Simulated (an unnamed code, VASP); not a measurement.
## PtSe2S: VASP beside the unnamed code

Contents of INCAR:

```
SYSTEM = PtSe2S
ALGO = Normal
DIPOL = 0.5 0.5 0.339
EDIFF = 1E-6
ENCUT = 400
GGA = PE
GGA_COMPAT = .FALSE.
IDIPOL = 3
ISIF = 2
ISMEAR = 0
ISPIN = 2
IVDW = 12
LASPH = .TRUE.
LCHARG = .TRUE.
LDIPOL = .TRUE.
LELF = .TRUE.
LMAXMIX = 4
LORBIT = 11
LREAL = .FALSE.
LVACPOTAV = .TRUE.
LVHAR = .TRUE.
LWAVE = .FALSE.
MAGMOM = 0 0 0 2
NBANDS = 26
NELM = 200
NELMDL = -8
PREC = Accurate
SIGMA = 0.05
```

File KPOINTS:

```
k-points
0
G
  9 9 1
  0 0 0
```

The input POSCAR:

```
PtSe2S
1.0
    3.7070357926      0.0000000000      0.0000000000
   -1.8535178963      3.2103871691      0.0000000000
    0.0000000000      0.0000000000     19.6490807299
Se Pt S
2 1 1
Direct
    0.6666666667      0.3333333333      0.2035718645
    0.3333333333      0.6666666667      0.3383914404
    0.0000000000      0.0000000000      0.2709816524
    0.8888888889      0.1111111111      0.5424722345
```

Input for the unnamed code:

```yaml
crystal:
  lattice:
    - [3.7070357926, 0.0, 0.0]
    - [-1.8535178963, 3.2103871691, 0.0]
    - [0.0, 0.0, 19.6490807299]
  atoms:
    - { symbol: Se, position: [0.6666666667, 0.3333333333, 0.2035718645] }
    - { symbol: Pt, position: [0.0, 0.0, 0.2709816524] }
    - { symbol: Se, position: [0.3333333333, 0.6666666667, 0.3383914404] }
    - { symbol: S, position: [0.8888888889, 0.1111111111, 0.5424722345], spin: 2.0 }
basis:
  ecutwfc: 420
kpoints:
  mp_grid: { grid: [9, 9, 1] }
hamiltonian:
  xc: pbe
  pseudopotentials: { kind: paw, paw: { folder: soft_1 } }
  dispersion: d3bj
scf:
  occupations: { method: gaussian, width: 0.05 }
output:
  forces: true
  eigenvalues: true
  populations: true
magnetization:
  spin_polarized: true
efield:
  axis: 3
  dipole_correction: true
  ramp_width: 0.04
```

Alike in both runs: task single point; functional PBE; dispersion D3(BJ); k mesh 9 × 9 × 1; occupations gaussian, width 0.05 eV; collinear spin.

```csv
,VASP,unnamed code
version,VASP 6.6.1,unnamed code
potentials or method,"VASP PAW PBE potentials, release 64 (Se, Pt, S)","scalar-relativistic, plane waves, PAW"
plane-wave cutoff (eV),400,420
valence electrons in the cell,28,56
```

```tsv
	VASP	unnamed code	unnamed code less VASP
gap on the k mesh at the Fermi level (eV)	none	none	-
rms of the force components (eV/Å)	0.036	0.036	-0.0002
net moment per atom (μB)	0.50	0.50	0.000
size of the moment on the site where the two differ most (μB)	1.18	1.85	+0.669
work function, face that differs most (eV)	6.00	6.04	+0.033
```

Site moments also hang on the region over which each program counts them. A gap of «none» marks a metal or a gap that the smearing closes. VASP's potentials hold 28 valence electrons a cell and the unnamed code's 56, so a difference there can come from the potentials and not from the codes.

Neither program's run includes spin-orbit coupling.

Time and hardware:

|  | VASP | unnamed code |
| --- | --- | --- |
| wall time | not given | 15 s |
| run on | 1 core | 2 threads |
| processor | virtual AMD Turin | Intel Xeon 6975P-C (Granite Rapids) |
| launch command | `mpirun -np 1 vasp_std > vasp.out` | `dft run input.yaml --threads 2 --pin off --max-ram 6144MiB --backend cpu --events-out ev --progress --plain --runs-dir out` |

Each time is that of a single run on a host shared with other jobs, which can slow it. A run may also have computed things that aren't shown. The unnamed code was a development build.
